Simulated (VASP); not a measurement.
Crystal: Ru.

```
Ru
1.0
     2.75887    0.00000    0.00000
    -1.37943    2.38925    0.00000
     0.00000    0.00000    4.36588
Ru
2
Direct
  0.66667 0.33333 0.75000
  0.33333 0.66667 0.25000
```

Base run:

```yaml
Program: VASP 6.6.1
Functional: r2SCAN
Potentials_or_basis: VASP PAW PBE potentials, release 64 (Ru_sv)
Cutoff: 620 eV
k_mesh: 11 × 11 × 6
Occupations: fermi-dirac, width 0.05 eV
Spin: no spin polarisation
```

Its results: band gap on the k mesh zero (bands 16 and 17 overlap by 2.92 eV); pressure -18.5 GPa.

Question: The run is repeated on the same cell with these changes: functional from r2SCAN to BHLYP; cutoff from 620 eV to 420 eV; k mesh from 11 × 11 × 6 to 6 × 6 × 3. What comes out?

Answer: Band gap on the k mesh zero (bands 16 and 17 overlap by 5.85 eV); pressure -26.5 GPa.

Several settings changed at once.

Caveats: some runs use coarse meshes; the PAW data sets were made with another functional, which shifts forces and pressure a little; the cell stands under tension (at least some runs).

Wall time of the runs with 2 atoms in the input: r2SCAN single point, 98 s on one MPI rank of Intel Xeon Platinum 8488C (Sapphire Rapids); BHLYP single point, 12 min on one MPI rank of Intel Xeon 6975P-C (Granite Rapids). This isn't a like-for-like benchmark. The hosts were shared with other jobs, which can slow a run.
